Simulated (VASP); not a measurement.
Write the native input for VASP 6.6.1 that does the following.

```
Task                   : single point
Functional             : PBE
Potentials or basis    : VASP PAW PBE potentials, release 64 (Al, V_sv, C)
Cutoff                 : 520 eV
k mesh                 : 14 × 14 × 4
Occupations            : gaussian, width 0.05 eV
Spin                   : no spin polarisation
Dipole correction      : no
Further INCAR settings : ALGO = Fast; EDIFF = 1e-07; NBANDS = 43
```

The structure of AlV2C lies in POSCAR:

```
AlV2C
1.0
    2.8875990726      0.0000000000      0.0000000000
   -1.4437995363      2.5007341528      0.0000000000
    0.0000000000      0.0000000000     13.1048231100
Al V C
2 4 2
Direct
    0.3333333333      0.6666666667      0.2500000000
    0.6666666667      0.3333333333      0.7500000000
    0.3333333333      0.6666666667      0.5854521452
    0.6666666667      0.3333333333      0.4145478548
    0.6666666667      0.3333333333      0.0854521452
    0.3333333333      0.6666666667      0.9145478548
    0.0000000000      0.0000000000      0.0000000000
    0.0000000000      0.0000000000      0.5000000000
```

The input as run:

INCAR

```
SYSTEM = AlV2C
ALGO = Fast ; EDIFF = 1E-7
ENCUT = 520 ; GGA = PE
ISIF = 2 ; ISMEAR = 0
LASPH = .True. ; LCHARG = .True.
LELF = .True. ; LREAL = .False.
LVHAR = .True. ; LWAVE = .False.
NBANDS = 43 ; NELM = 80
PREC = Accurate ; SIGMA = 0.05
```

KPOINTS

```
k-points
0
Gamma
  14 14 4
  0 0 0
```

Potentials or basis: VASP PAW PBE potentials, release 64 (Al, V_sv, C).

Command:

```bash
$ cat potpaw_PBE.64/Al/POTCAR potpaw_PBE.64/V_sv/POTCAR potpaw_PBE.64/C/POTCAR > POTCAR
$ mpirun -np 1 vasp_std > vasp.out
```

It gave:

```yaml
Pressure: 3.1 GPa
Largest_force: 0.051 eV/Å
Band_gap_on_the_k_mesh: zero (bands 33 and 34 overlap by 1.64 eV)
```

Caveat: the cell stands under pressure.

It took 6.9 min on 1 thread of Oxide Virtual Turin-like Processor, with other jobs on the host, peak memory 0.36 GiB.
